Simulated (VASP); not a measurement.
# Zr2BeS4 (F-43m) in VASP: relaxation of cell and atoms with PBE

Aim: the relaxation of cell and atoms of Zr2BeS4 with PBE.

Program: VASP 6.6.1. These are calculated values, not measurements. Logs are shortened: lines on timing, memory, paths and dates and some standing lists are left out, and cuts for length are marked.

## 1. The cell of the first run

The structure is cubic, space group F-43m (No. 216). Conventional cell: a = 8.628 Å, b = 8.628 Å, c = 8.628 Å, α = 90.00°, β = 90.00°, γ = 90.00°. Within 4.8 Å of Zr (site symmetry -43m) lie 12 S at 3.63 Å and 4 Zr at 3.74 Å and 4 Be at 3.74 Å. Zr (site symmetry -43m) has 4 S at 2.10 Å within 2.8 Å. Be (site symmetry -43m) has 12 S at 3.54 Å and 10 Zr at 3.74 to 4.31 Å within 4.7 Å. Within 2.8 Å of S (site symmetry 3m) lie 1 Zr at 2.10 Å and 3 S at 2.67 Å.

The cell was generated, and may not be a known phase.

## 2. Relaxation of cell and atoms, PBE

File INCAR:

```
SYSTEM = Zr2BeS4
PREC = Accurate
ENCUT = 600
EDIFF = 1E-7
ISMEAR = 0
SIGMA = 0.15
LREAL = .False.
LASPH = .True.
NELM = 120
ALGO = Normal
ISIF = 3
LWAVE = .False.
LCHARG = .False.
GGA = PE
IBRION = 2
NSW = 36
EDIFFG = -0.08
GGA_COMPAT = .False.
NELMIN = 4
```

File KPOINTS:

```
Automatic mesh
0
Gamma
  3 3 3
  0 0 0
```

File POSCAR:

```
Zr2BeS4
1.0
    0.0000000000      4.3138426500      4.3138426500
    4.3138426500      0.0000000000      4.3138426500
    4.3138426500      4.3138426500      0.0000000000
Zr Be S
2 1 4
Direct
    0.7500000000      0.7500000000      0.7500000000
    0.5000000000      0.5000000000      0.5000000000
    0.0000000000      0.0000000000      0.0000000000
    0.3593102500      0.3593102500      0.3593102500
    0.3593102500      0.3593102500      0.9220692600
    0.3593102500      0.9220692600      0.3593102500
    0.9220692600      0.3593102500      0.3593102500
```

Potentials or basis: VASP PAW PBE potentials, release 64 (Zr_sv, Be, S).

Launch:

```sh
$ cat potpaw_PBE.64/Zr_sv/POTCAR potpaw_PBE.64/Be/POTCAR potpaw_PBE.64/S/POTCAR > POTCAR
$ mpirun -np 1 vasp_std > vasp.out
```

OUTCAR:

```text
SYSTEM = Zr2BeS4
   PREC = Accurate
   ENCUT = 600
   EDIFF = 1E-7
   ISMEAR = 0
   LREAL = .False.
   LASPH = .True.
   NELM = 120
   ISIF = 3
   GGA = PE
   IBRION = 2
   NSW = 36
   EDIFFG = -0.08
   NELMIN = 4

 ion  position               nearest neighbor table
   1  0.750  0.750  0.750-   2 3.74   2 3.74   2 3.74   2 3.74
   2  0.500  0.500  0.500-   4 2.10   5 2.10   6 2.10   7 2.10   1 3.74   1 3.74   1 3.74   1 3.74

   3  0.000  0.000  0.000-
   4  0.359  0.359  0.359-   2 2.10   5 2.67   6 2.67   7 2.67
   5  0.359  0.359  0.922-   2 2.10   4 2.67   6 2.67   7 2.67
   6  0.359  0.922  0.359-   2 2.10   4 2.67   5 2.67   7 2.67
   7  0.922  0.359  0.359-   2 2.10   4 2.67   5 2.67   6 2.67

  LATTYP: Found a face centered cubic cell.
 ALAT       =     8.6276853000

  Lattice vectors:

 A1 = (   0.0000000000,   4.3138426500,   4.3138426500)
 A2 = (   4.3138426500,   0.0000000000,   4.3138426500)
 A3 = (   4.3138426500,   4.3138426500,   0.0000000000)

Analysis of symmetry for initial positions (statically):
=====================================================================
 Subroutine PRICEL returns:
 Original cell was already a primitive cell.

 Routine SETGRP: Setting up the symmetry group for a
 face centered cubic supercell.

 Subroutine GETGRP returns: Found 24 space group operations
 (whereof 24 operations were pure point group operations)
 out of a pool of 48 trial point group operations.

The static configuration has the point symmetry T_d .

Analysis of symmetry for dynamics (positions and initial velocities):
=====================================================================
 Subroutine PRICEL returns:
 Original cell was already a primitive cell.

 Routine SETGRP: Setting up the symmetry group for a
 face centered cubic supercell.

 Subroutine GETGRP returns: Found 24 space group operations
 (whereof 24 operations were pure point group operations)
 out of a pool of 48 trial point group operations.

The dynamic configuration has the point symmetry T_d .

 Subroutine INISYM returns: Found 24 space group operations
 (whereof 24 operations are pure point group operations),
 and found     1 'primitive' translations

----------------------------------------------------------------------------------------

                                     Primitive cell

  volume of cell :     160.5547

  direct lattice vectors                    reciprocal lattice vectors
     0.000000000  4.313842650  4.313842650    -0.115905943  0.115905943  0.115905943
     4.313842650  0.000000000  4.313842650     0.115905943 -0.115905943  0.115905943
     4.313842650  4.313842650  0.000000000     0.115905943  0.115905943 -0.115905943

  length of vectors
     6.100694782  6.100694782  6.100694782     0.200754982  0.200754982  0.200754982

  position of ions in fractional coordinates (direct lattice)
     0.750000000  0.750000000  0.750000000
     0.500000000  0.500000000  0.500000000
     0.000000000  0.000000000  0.000000000
     0.359310250  0.359310250  0.359310250
     0.359310250  0.359310250  0.922069260
     0.359310250  0.922069260  0.359310250
     0.922069260  0.359310250  0.359310250

  ion indices of the primitive-cell ions
   primitive index   ion index
                 1           1
                 2           2
                 3           3
                 4           4
                 5           5
                 6           6
                 7           7

----------------------------------------------------------------------------------------

 KPOINTS: Automatic mesh

Automatic generation of k-mesh.
 Grid dimensions read from file:
 generate k-points for:    3    3    3

 Generating k-lattice:

  Cartesian coordinates                     Fractional coordinates (reciprocal lattice)
    -0.038635314  0.038635314  0.038635314     0.333333333  0.000000000  0.000000000
     0.038635314 -0.038635314  0.038635314     0.000000000  0.333333333  0.000000000
     0.038635314  0.038635314 -0.038635314     0.000000000  0.000000000  0.333333333

  Length of vectors
     0.066918327  0.066918327  0.066918327

  Shift w.r.t. Gamma in fractional coordinates (k-lattice)
     0.000000000  0.000000000  0.000000000

 Subroutine IBZKPT returns following result:
 ===========================================

 Found      4 irreducible k-points:

 Following reciprocal coordinates:
            Coordinates               Weight
  0.000000  0.000000  0.000000      1.000000
  0.333333  0.000000  0.000000      8.000000
  0.333333  0.333333  0.000000      6.000000
 -0.333333  0.333333  0.000000     12.000000
   k-points           NKPTS =      4   k-points in BZ     NKDIM =      4   number of bands    NBANDS=     30
   number of dos      NEDOS =    301   number of ions     NIONS =      7
   total plane-waves  NPLWV = 125000
   dimension x,y,z NGX =    50 NGY =   50 NGZ =   50
   dimension x,y,z NGXF=   100 NGYF=  100 NGZF=  100
   ions per type =               2   1   4
   NGX,Y,Z   is equivalent  to a cutoff of  13.63, 13.63, 13.63 a.u.
   NGXF,Y,Z  is equivalent  to a cutoff of  27.25, 27.25, 27.25 a.u.
 SYSTEM =  Zr2BeS4
   PREC   = accura    normal or accurate (medium, high low for compatibility)
   ISTART =      0    job   : 0-new  1-cont  2-samecut
   ICHARG =      2    charge: 1-file 2-atom 10-const
   ISPIN  =      1    spin polarized calculation?
   LNONCOLLINEAR =      F non collinear calculations
   LSORBIT =      F    spin-orbit coupling
   LASPH  =      T    aspherical Exc in radial PAW
   ENCUT  =  600.0 eV  44.10 Ry    6.64 a.u.  12.18 12.18 12.18*2*pi/ulx,y,z
   NELM   =    120;   NELMIN=  4; NELMDL= -5     # of ELM steps
   EDIFF  = 0.1E-06   stopping-criterion for ELM
   LREAL  =      F    real-space projection
   EDIFFG = -.8E-01   stopping-criterion for IOM
   NSW    =     36    number of steps for IOM
   IBRION =      2    ionic relax: 0-MD 1-quasi-New 2-CG
   NFREE  =      1    steps in history (QN), initial steepest desc. (CG)
   ISIF   =      3    stress and relaxation
   ISYM   =      2    0-nonsym 1-usesym 2-fastsym
   POTIM  = 0.5000    time-step for ionic-motion
   TEBEG  =    0.0;   TEEND  =   0.0 temperature during run
   PSTRESS=    0.0 pullay stress
   NELECT =      50.0000    total number of electrons
   NUPDOWN=      -1.0000    fix difference up-down
   EMIN   =  10.00;   EMAX   =-10.00  energy-range for DOS
   EFERMI =   0.00;   METHOD = LEGACY
   ISMEAR =     0;   SIGMA  =   0.15  broadening in eV -4-tet -1-fermi 0-gaus
   EFERMI_NEDOS =   21; number of points for ismear=-14 and -15
   IALGO  =     38    algorithm
   IMIX   =      4    mixing-type and parameters
     AMIX     =   0.40;   BMIX     =  1.00
     AMIX_MAG =   1.60;   BMIX_MAG =  1.00
  volume/ion in A,a.u.               =      22.94       154.78
  Fermi-wavevector in a.u.,A,eV,Ry     =   1.109662  2.096956 16.753517  1.231349
  Thomas-Fermi vector in A             =   2.246204
   LORBIT       =      0    0 simple, 1 ext, 2 COOP (PROOUT), +10 PAW based schemes
   GGA     = PE    functional components
   LHFCALC =     F    Hartree Fock is set to
   AEXX    =    0.0000 exact exchange contribution
   IVDW    =     0    specifies the selected vdW correction
   LEPSILON=     F    determine dielectric tensor
   LRPA    =     F    only Hartree local field effects (RPA)
 conjugate gradient relaxation of ions
 non-spin polarized calculation
 Gauss-broadening in eV      SIGMA  =   0.15
  energy-cutoff  :      600.00
  volume of cell :      160.55
 maximum number of plane-waves:      5381
 NGX is ok and might be reduce to    50

--------------------------------------- Ionic step        1  -------------------------------------------

 number of electron      50.0000000 magnetization

 Free energy of the ion-electron system (eV)
  ---------------------------------------------------
  ext. energy  EPLUGINS =         0.00000000
  ---------------------------------------------------
  free energy    TOTEN  =       -29.28132257 eV

  energy without entropy =      -29.20215605  energy(sigma->0) =      -29.24173931

 E-fermi :   4.9356     XC(G=0):  -9.3709

 val. band max:        4.8931769042   @ k =   0.3333   0.0000   0.0000
 cond. band min:       5.0241905198   @ k =  -0.3333   0.3333   0.0000
 fundamental gap:      0.1310136156
 Fermi energy:         4.9355956532

 k-point     1 :       0.0000    0.0000    0.0000
  band No.  band energies     occupation
      1     -46.1875      2.00000
      2     -42.0455      2.00000
      3     -24.0889      2.00000
      4     -24.0889      2.00000
      5     -24.0889      2.00000
      6     -20.7996      2.00000
[... 389 lines left out ...]
 POSITION                                       TOTAL-FORCE (eV/Angst)
 -----------------------------------------------------------------------------------
      6.88274      6.88274      6.88274         0.000000      0.000000     -0.000000
      4.58849      4.58849      4.58849         0.000000      0.000000     -0.000000
      0.00000      0.00000      0.00000         0.000000      0.000000     -0.000000
      3.24810      3.24810      3.24810         0.058390      0.058390      0.058390
      5.92888      5.92888      3.24810        -0.058390     -0.058390      0.058390
      5.92888      3.24810      5.92888        -0.058390      0.058390     -0.058390
      3.24810      5.92888      5.92888         0.058390     -0.058390     -0.058390
 -----------------------------------------------------------------------------------
    total drift:                               -0.000052     -0.000052     -0.000052

  FREE ENERGIE OF THE ION-ELECTRON SYSTEM (eV)
  ---------------------------------------------------
  free  energy   TOTEN  =       -31.4201414865 eV

  energy  without entropy=      -31.3165926222  energy(sigma->0) =      -31.36836705

--------------------------------------- Ionic step        8  -------------------------------------------

 number of electron      50.0000003 magnetization

 Free energy of the ion-electron system (eV)
  ---------------------------------------------------
  ext. energy  EPLUGINS =         0.00000000
  ---------------------------------------------------
  free energy    TOTEN  =       -31.42047301 eV

  energy without entropy =      -31.31735386  energy(sigma->0) =      -31.36891343

 E-fermi :   3.4225     XC(G=0):  -8.6561

 val. band max:        3.0740471925   @ k =  -0.3333   0.3333   0.0000
 cond. band min:       3.4484967899   @ k =   0.0000   0.0000   0.0000
 fundamental gap:      0.3744495974
 Fermi energy:         3.4224954869

 k-point     1 :       0.0000    0.0000    0.0000
  band No.  band energies     occupation
      1     -47.7733      2.00000
      2     -44.3998      2.00000
      3     -25.6823      2.00000
      4     -25.6823      2.00000
      5     -25.6823      2.00000
      6     -22.6838      2.00000
[... 143 lines left out ...]
 POSITION                                       TOTAL-FORCE (eV/Angst)
 -----------------------------------------------------------------------------------
      6.87193      6.87193      6.87193        -0.000000      0.000000      0.000000
      4.58129      4.58129      4.58129        -0.000000     -0.000000      0.000000
      4.58129      4.58129      9.16257        -0.000000      0.000000      0.000000
      3.24607      3.24607      3.24607        -0.044427     -0.044427     -0.044427
      5.91650      5.91650      3.24607         0.044427      0.044427     -0.044427
      5.91650      3.24607      5.91650         0.044427     -0.044427      0.044427
      3.24607      5.91650      5.91650        -0.044427      0.044427      0.044427
 -----------------------------------------------------------------------------------
    total drift:                               -0.000051     -0.000051     -0.000052

  FREE ENERGIE OF THE ION-ELECTRON SYSTEM (eV)
  ---------------------------------------------------
  free  energy   TOTEN  =       -31.4204730054 eV

  energy  without entropy=      -31.3173538582  energy(sigma->0) =      -31.36891343

 reached required accuracy - stopping structural energy minimisation
```

It took 7.6 min on 1 thread of Intel Xeon 8481C, shared host; peak memory 0.38 GiB.

Results:

```
Free energy                           : -31.4205 eV
Relaxed volume                        : 27.47 Å³/atom
Relaxed cell                          : a = 6.479 Å, b = 6.479 Å, c = 6.479 Å, α = 60.00°, β = 60.00°, γ = 60.00°
Space group after relaxing (to 0.1 Å) : F-43m (No. 216)
Energy gained by relaxing             : 305.6 meV/atom
Ionic steps                           : 8
Pressure after relaxing               : 0.2 GPa
Largest force after relaxing          : 0.077 eV/Å
Band gap on the k mesh                : 0.01 eV (least direct gap 0.03 eV)
```

Forces in eV/Å, atoms in the order of the input:
```
Zr   0.000  0.000  0.000
Zr   0.000  0.000  0.000
Be   0.000  0.000  0.000
S   -0.044 -0.044 -0.044
S    0.044  0.044 -0.044
S    0.044 -0.044  0.044
S   -0.044  0.044  0.044
```

The path:
| step | energy change (eV) | largest force (eV/Å) | pressure (GPa) | volume (Å³) |
| --- | --- | --- | --- | --- |
| 1 | 0.0000 | 5.4012 | 16.04 | 160.55 |
| 2 | 0.3765 | 3.8341 | -6.32 | 220.05 |
| 3 | -2.0456 | 0.8123 | 0.65 | 183.84 |
| 4 | -2.0545 | 0.6104 | 1.15 | 182.58 |
| 5 | -2.0558 | 0.5068 | 1.40 | 181.96 |
| 6 | -2.1204 | 0.2801 | 0.51 | 187.77 |
| 7 | -2.1388 | 0.1011 | -0.20 | 193.21 |
| 8 | -2.1392 | 0.0769 | 0.18 | 192.31 |

Final structure:
```
Zr Be S
1.0
     0.00000    4.58129    4.58129
     4.58129    0.00000    4.58129
     4.58129    4.58129    0.00000
Zr Be S
2 1 4
Direct
  0.75000 0.75000 0.75000
  0.50000 0.50000 0.50000
  0.00000 0.00000 0.00000
  0.35427 0.35427 0.35427
  0.35427 0.35427 0.93718
  0.35427 0.93718 0.35427
  0.93718 0.35427 0.35427
```

Levels at points of the mesh, in eV from the valence-band top:
| k point | band 23 | band 24 | band 25 | band 26 | band 27 | band 28 |
| --- | --- | --- | --- | --- | --- | --- |
| (0.00, 0.00, 0.00) | -0.01 | -0.01 | -0.01 | 0.10 | 0.10 | 0.10 |

Caveat: the k points lie up to 0.40 Å⁻¹ apart in the final cell; the volume moved by over 15 % at a fixed basis, so the end points are rough; the smearing spreads over this small gap; an odd mesh through Γ misses points on the zone boundary, where band edges can lie; the relaxation stopped at a loose force limit of 0.08 eV/Å, so its end isn't a converged minimum.

The gap in the log of VASP goes by the Fermi energy; the results here count the filled bands.